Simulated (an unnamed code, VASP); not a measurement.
La in VASP and in the unnamed code

INCAR

```
SYSTEM = La
PREC     = Accurate       ! precision mode
ENCUT    = 520            ! plane-wave cutoff, eV
EDIFF    = 1E-6           ! SCF threshold, eV
ISMEAR   = -1             ! smearing method
SIGMA    = 0.1            ! smearing width, eV
LREAL    = .False.        ! projectors in reciprocal space
LASPH    = .True.         ! aspherical terms in the spheres
NELM     = 100            ! most SCF steps
ALGO     = Normal         ! electronic algorithm
ISIF     = 2              ! what is computed and relaxed
LWAVE    = .False.        ! write WAVECAR
LCHARG   = .False.        ! write CHGCAR
GGA      = RP             ! functional
NBANDS   = 30             ! bands
```

File KPOINTS:

```
regular mesh
0
Gamma
  13 13 4
  0 0 0
```

The input POSCAR:

```
La
1.0
    3.6765906394      0.0000000000      0.0000000000
   -1.8382953197      3.1840208930      0.0000000000
    0.0000000000      0.0000000000     11.8120991133
La
4
Direct
    1.0000000000      1.0000000000      1.0000000000
    0.0000000000      0.0000000000      0.5000000000
    0.3333333333      0.6666666667      0.7500000000
    0.6666666667      0.3333333333      0.2500000000
```

Input for the unnamed code:

```yaml
crystal:
  lattice:
    - [3.6765906394, 0.0, 0.0]
    - [-1.8382953197, 3.184020893, 0.0]
    - [0.0, 0.0, 11.8120991133]
  atoms:
    - { symbol: La, position: [1.0, 1.0, 1.0] }
    - { symbol: La, position: [0.0, 0.0, 0.5] }
    - { symbol: La, position: [0.3333333333, 0.6666666667, 0.75] }
    - { symbol: La, position: [0.6666666667, 0.3333333333, 0.25] }
hamiltonian:
  xc: rpbe
  pseudopotentials:
    kind: paw
    paw:
      La: "pseudopotentials/La.paw"
basis:
  ecutwfc: 420
  fft_grid_basis: typed
kpoints:
  mp_grid: { grid: [13, 13, 4], shift: [0, 0, 0] }
magnetization:
  spin_polarized: false
scf:
  occupations: { method: fermi_dirac, width: 0.1 }
output:
  stress: true
```

Alike in both runs: task single point; functional RPBE; k mesh 13 × 13 × 4; occupations fermi-dirac, width 0.1 eV; no spin polarisation.

|  | VASP | unnamed code |
| --- | --- | --- |
| version | VASP 6.6.1 | unnamed code |
| potentials or method | VASP PAW PBE potentials, release 64 (La) | plane waves (420 eV) with PAW, scalar-relativistic |
| plane-wave cutoff (eV) | 520 | 420 |
| valence electrons in the cell | 44 | 44 |

```tsv
	VASP	unnamed code	unnamed code less VASP
pressure (GPa)	3.5	3.4	-0.07
```

VASP's potentials were made for PBE, not for RPBE.

Neither program's run includes spin-orbit coupling.
